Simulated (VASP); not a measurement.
Here is a VASP 6.6.1 calculation.

INCAR

```
ALGO = Normal ; EDIFF = 1E-8
ENCUT = 600 ; GGA = PE
IBRION = 6 ; ISIF = 3
ISMEAR = -1 ; LASPH = True
LCHARG = True ; LREAL = False
LWAVE = False ; NELM = 80
NFREE = 2 ; NSW = 1
POTIM = 0.015 ; PREC = Accurate
SIGMA = 0.05
```

Contents of KPOINTS:

```
k-points
0
Gamma
  8 8 8
```

POSCAR

```
Ti
1.0
   -1.6410000000      1.6410000000      1.6410000000
    1.6410000000     -1.6410000000      1.6410000000
    1.6410000000      1.6410000000     -1.6410000000
Ti
1
Direct
    0.0000000000      0.0000000000      0.0000000000
```

Potentials or basis: VASP PAW PBE potentials, release 64 (Ti_sv).

Run with:

```bash
$ cat potpaw_PBE.64/Ti_sv/POTCAR > POTCAR
$ mpirun -np 1 vasp_std > vasp.out
```

(1) What does it give for the elastic constants C11, C12, C44?

(2) Estimate the Voigt bulk modulus.

Answers

(1) 82, 106, 53 GPa.

(2) 98 GPa.

On the elastic constants: the cell is under a tension of 2.8 GPa (a pressure of −2.8 GPa), the mean of the first three numbers on OUTCAR's first "in kB" line. By the convention of its IBRION = 6 tables, VASP leaves the pressure out of the nine constants of the upper-left block (C11, C12, …, C33). The slopes of stress against strain, which give the moduli and decide stability, include it. So 2.8 GPa was taken from those nine, and the others, such as C44, are unchanged. That makes C11 82 GPa in place of 85, and the Voigt bulk modulus 98 GPa in place of 101.

Caveat: the cell is under stress, which shifts elastic constants; the elastic tensor has a negative eigenvalue, so either the cell is unstable as it stands or the mesh is too thin.

Run time: the PBE elastic-constant run behind this needed 84 s on one MPI rank of Intel Xeon 6975P-C (Granite Rapids). The host was shared with other jobs.
